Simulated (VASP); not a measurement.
# ZrB2 (P6/mmm) in VASP: notebook

The runs below take ZrB2 through single point, with PBE.

All numbers are computed with VASP 6.6.1; they aren't measurements. Logs are shortened: lines on timing, memory, paths and dates and some standing lists are left out, and cuts for length are marked.

**1. The cell of the first run**

Symmetry: P6/mmm, No. 191, hexagonal system. Conventional cell: a = 3.232 Å, b = 3.232 Å, c = 3.602 Å, α = 90.00°, β = 90.00°, γ = 120.00°. Zr (site symmetry 6/mmm) has 12 B at 2.59 Å and 6 Zr at 3.23 Å within 3.4 Å. B (site symmetry -6m2) has 3 B at 1.87 Å and 6 Zr at 2.59 Å within 2.6 Å.

**2. Single point, PBE**

INCAR reads:

```
PREC = Accurate ; ENCUT = 500
EDIFF = 1E-6 ; ISMEAR = -1
SIGMA = 0.1 ; LREAL = F
LASPH = T ; NELM = 120
ALGO = Normal ; ISIF = 2
LWAVE = F ; LCHARG = F
GGA = PE ; NBANDS = 16
GGA_COMPAT = F
```

KPOINTS reads:

```
Automatic mesh
0
Gamma
  10 10 8
```

POSCAR reads:

```
ZrB2
1.0
    3.2321726471      0.0000000000      0.0000000000
   -1.6160863235      2.7991441010      0.0000000000
    0.0000000000      0.0000000000      3.6022921016
Zr B
1 2
Direct
    0.0000000000      0.0000000000      0.0000000000
    0.3333333333      0.6666666667      0.5000000000
    0.6666666667      0.3333333333      0.5000000000
```

Potentials or basis: VASP PAW PBE potentials, release 64 (Zr_sv, B).

Started as:

```
cat potpaw_PBE.64/Zr_sv/POTCAR potpaw_PBE.64/B/POTCAR > POTCAR
mpirun -np 1 vasp_std > vasp.out
```

OUTCAR:

```text
PREC = Accurate
   ENCUT = 500
   EDIFF = 1E-6
   ISMEAR = -1
   LREAL = F
   LASPH = T
   NELM = 120
   ISIF = 2
   GGA = PE

 ion  position               nearest neighbor table
   1  0.000  0.000  0.000-   2 2.59   3 2.59   2 2.59   3 2.59   3 2.59   3 2.59   2 2.59   2 2.59
                             3 2.59   3 2.59   2 2.59   2 2.59
   2  0.333  0.667  0.500-   3 1.87   3 1.87   3 1.87   1 2.59   1 2.59   1 2.59   1 2.59   1 2.59
                             1 2.59
   3  0.667  0.333  0.500-   2 1.87   2 1.87   2 1.87   1 2.59   1 2.59   1 2.59   1 2.59   1 2.59
                             1 2.59

  LATTYP: Found a hexagonal cell.
 ALAT       =     3.2321726471
 C/A-ratio  =     1.1145110410

  Lattice vectors:

 A1 = (   3.2321726471,   0.0000000000,   0.0000000000)
 A2 = (  -1.6160863235,   2.7991441010,   0.0000000000)
 A3 = (   0.0000000000,   0.0000000000,   3.6022921016)

Analysis of symmetry for initial positions (statically):
=====================================================================
 Subroutine PRICEL returns:
 Original cell was already a primitive cell.

 Routine SETGRP: Setting up the symmetry group for a
 hexagonal supercell.

 Subroutine GETGRP returns: Found 24 space group operations
 (whereof 24 operations were pure point group operations)
 out of a pool of 24 trial point group operations.

The static configuration has the point symmetry D_6h.

Analysis of symmetry for dynamics (positions and initial velocities):
=====================================================================
 Subroutine PRICEL returns:
 Original cell was already a primitive cell.

 Routine SETGRP: Setting up the symmetry group for a
 hexagonal supercell.

 Subroutine GETGRP returns: Found 24 space group operations
 (whereof 24 operations were pure point group operations)
 out of a pool of 24 trial point group operations.

The dynamic configuration has the point symmetry D_6h.

 Subroutine INISYM returns: Found 24 space group operations
 (whereof 24 operations are pure point group operations),
 and found     1 'primitive' translations

----------------------------------------------------------------------------------------

                                     Primitive cell

  volume of cell :      32.5911

  direct lattice vectors                    reciprocal lattice vectors
     3.232172647  0.000000000  0.000000000     0.309389414  0.178626031  0.000000000
[... 84 lines left out ...]
   LSORBIT =      F    spin-orbit coupling
   LASPH  =      T    aspherical Exc in radial PAW
   ENCUT  =  500.0 eV  36.75 Ry    6.06 a.u.   5.89  5.89  6.57*2*pi/ulx,y,z
   NELM   =    120;   NELMIN=  2; NELMDL= -5     # of ELM steps
   EDIFF  = 0.1E-05   stopping-criterion for ELM
   LREAL  =      F    real-space projection
   EDIFFG = 0.1E-04   stopping-criterion for IOM
   NSW    =      0    number of steps for IOM
   IBRION =     -1    ionic relax: 0-MD 1-quasi-New 2-CG
   NFREE  =      0    steps in history (QN), initial steepest desc. (CG)
   ISIF   =      2    stress and relaxation
   ISYM   =      2    0-nonsym 1-usesym 2-fastsym
   POTIM  = 0.5000    time-step for ionic-motion
   TEBEG  =    0.0;   TEEND  =   0.0 temperature during run
   PSTRESS=    0.0 pullay stress
   NELECT =      18.0000    total number of electrons
   NUPDOWN=      -1.0000    fix difference up-down
   EMIN   =  10.00;   EMAX   =-10.00  energy-range for DOS
   EFERMI =   0.00;   METHOD = LEGACY
   ISMEAR =    -1;   SIGMA  =   0.10  broadening in eV -4-tet -1-fermi 0-gaus
   EFERMI_NEDOS =   21; number of points for ismear=-14 and -15
   IALGO  =     38    algorithm
   IMIX   =      4    mixing-type and parameters
     AMIX     =   0.40;   BMIX     =  1.00
     AMIX_MAG =   1.60;   BMIX_MAG =  1.00
  volume/ion in A,a.u.               =      10.86        73.31
  Fermi-wavevector in a.u.,A,eV,Ry     =   1.343175  2.538234 24.546548  1.804120
  Thomas-Fermi vector in A             =   2.471270
   LORBIT       =      0    0 simple, 1 ext, 2 COOP (PROOUT), +10 PAW based schemes
   GGA     = PE    functional components
   LHFCALC =     F    Hartree Fock is set to
   AEXX    =    0.0000 exact exchange contribution
   IVDW    =     0    specifies the selected vdW correction
   LEPSILON=     F    determine dielectric tensor
   LRPA    =     F    only Hartree local field effects (RPA)
 non-spin polarized calculation
  energy-cutoff  :      500.00
  volume of cell :       32.59
 maximum number of plane-waves:       844
 NGX is ok and might be reduce to    24

 number of electron      18.0000000 magnetization

 Free energy of the ion-electron system (eV)
  ---------------------------------------------------
  ext. energy  EPLUGINS =         0.00000000
  ---------------------------------------------------
  free energy    TOTEN  =       -24.91562745 eV

  energy without entropy =      -24.90412420  energy(sigma->0) =      -24.90987583

 E-fermi :   9.8320     XC(G=0): -12.1723

 val. band max:        9.7771035202   @ k =   0.2000   0.2000   0.1250
 cond. band min:       9.9605640557   @ k =   0.0000   0.0000   0.2500
 fundamental gap:      0.1834605354
 Fermi energy:         9.8320270163

 k-point     1 :       0.0000    0.0000    0.0000
  band No.  band energies     occupation
      1     -38.9358      2.00000
      2     -17.0854      2.00000
      3     -16.6164      2.00000
      4     -16.6164      2.00000
      5      -2.5582      2.00000
      6       7.3748      2.00000
[... 433 lines left out ...]
      3     -16.9814      2.00000
      4     -16.8311      2.00000
      5       0.7849      2.00000
      6       2.0470      2.00000
[... 8 lines left out ...]
     15      17.5320      0.00000
     16      19.3583      0.00000

 [... further k-points ...]
[... 5 lines left out ...]
  --------------------------------------------------------------------------------------
  -------------------------------------------------------------------------------------
  Total       -2.5136753     -2.5136761     -2.0807927     -0.0000000     -0.0000000     -0.0000000
  in kB     -123.5722687   -123.5723110   -102.2917635     -0.0000000     -0.0000000     -0.0000000
  external PRESSURE =    -116.4787811 kB  Pullay stress =       0.0000000 kB

 VOLUME and BASIS-vectors are now :
 -----------------------------------------------------------------------------
  energy-cutoff  :      500.00
  volume of cell :       32.59
      direct lattice vectors                 reciprocal lattice vectors
     3.232172647  0.000000000  0.000000000     0.309389414  0.178626031  0.000000000
    -1.616086324  2.799144101  0.000000000     0.000000000  0.357252061  0.000000000
     0.000000000  0.000000000  3.602292102     0.000000000  0.000000000  0.277601031

 POSITION                                       TOTAL-FORCE (eV/Angst)
 -----------------------------------------------------------------------------------
      0.00000      0.00000      0.00000        -0.000000      0.000000      0.000000
     -0.00000      1.86610      1.80115        -0.000000     -0.000000      0.000000
      1.61609      0.93305      1.80115         0.000000      0.000000      0.000000
 -----------------------------------------------------------------------------------
    total drift:                               -0.000000      0.000000      0.000000

  FREE ENERGIE OF THE ION-ELECTRON SYSTEM (eV)
  ---------------------------------------------------
  free  energy   TOTEN  =       -24.9156274516 eV

  energy  without entropy=      -24.9041242043  energy(sigma->0) =      -24.90987583
```

stdout:

```text
POSCAR found type information on POSCAR ZrB
 POSCAR found :  2 types and       3 ions
 scaLAPACK will be used
 LDA part: xc-table for (Slater+PW92), standard interpolation
 POSCAR, INCAR and KPOINTS ok, starting setup
 FFT: planning ... GRIDC
 FFT: planning ... GRID_SOFT
 FFT: planning ... GRID
 WAVECAR not read
 entering main loop
```

Wall time 17 s (1 thread of Intel Xeon 8481C, shared host); peak memory 0.16 GiB.

What came out:

```
Free energy            : -24.9156 eV
Pressure               : -11.6 GPa
Band gap on the k mesh : zero (bands 9 and 10 overlap by 0.75 eV)
```

Caveat: the cell stands under tension.

**3. Single point, PBE**

This run uses another cell than the first one, of 10.04 Å³/atom.

INCAR reads:

```
PREC = Accurate
ENCUT = 500
EDIFF = 1E-6
ISMEAR = -1
SIGMA = 0.1
LREAL = False
LASPH = True
NELM = 120
ALGO = Normal
ISIF = 2
LWAVE = False
LCHARG = False
GGA = PE
NBANDS = 16
GGA_COMPAT = False
```

KPOINTS is that of step 2.

POSCAR reads:

```
ZrB2
1.0
    3.1487241912      0.0000000000      0.0000000000
   -1.5743620956      2.7268756059      0.0000000000
    0.0000000000      0.0000000000      3.5092878761
Zr B
1 2
Direct
    0.0000000000      0.0000000000      0.0000000000
    0.3333333333      0.6666666667      0.5000000000
    0.6666666667      0.3333333333      0.5000000000
```

Potentials or basis: VASP PAW PBE potentials, release 64 (Zr_sv, B).

Started as:

```
cat potpaw_PBE.64/Zr_sv/POTCAR potpaw_PBE.64/B/POTCAR > POTCAR
mpirun -np 1 vasp_std > vasp.out
```

Run time: 22 s. Hardware: 1 thread of Intel Xeon 8481C, shared host; peak memory 0.16 GiB.

Results (log left out):

- Free energy: -24.9659 eV
- Pressure: 6.1 GPa
- Band gap on the k mesh: zero (bands 9 and 10 overlap by 0.83 eV)

Stress tensor (GPa, compression positive):
```
5.89 0.00 0.00
0.00 5.89 0.00
0.00 0.00 6.47
```

Levels at points of the mesh, in eV from the Fermi level:
```csv
k point,band 5,band 6,band 7,band 8,band 9,band 10,band 11,band 12,band 13,band 14
"(0.00, 0.00, 0.00)",-12.75,-2.60,-2.60,-2.56,-2.27,3.57,3.57,4.35,4.35,5.07
"(0.50, 0.00, 0.00)",-8.98,-8.45,-3.89,-3.01,-2.67,2.34,2.44,5.13,5.21,6.72
"(0.00, 0.00, 0.50)",-10.64,-6.94,-0.90,-0.90,0.41,0.41,0.87,0.87,1.95,5.17
"(0.50, 0.00, 0.50)",-9.95,-6.94,-4.61,-4.12,-1.89,3.92,4.26,5.51,6.49,6.72
```

Caveat: the cell stands under pressure.

The gap in the log of VASP goes by the Fermi energy; the results here count the filled bands.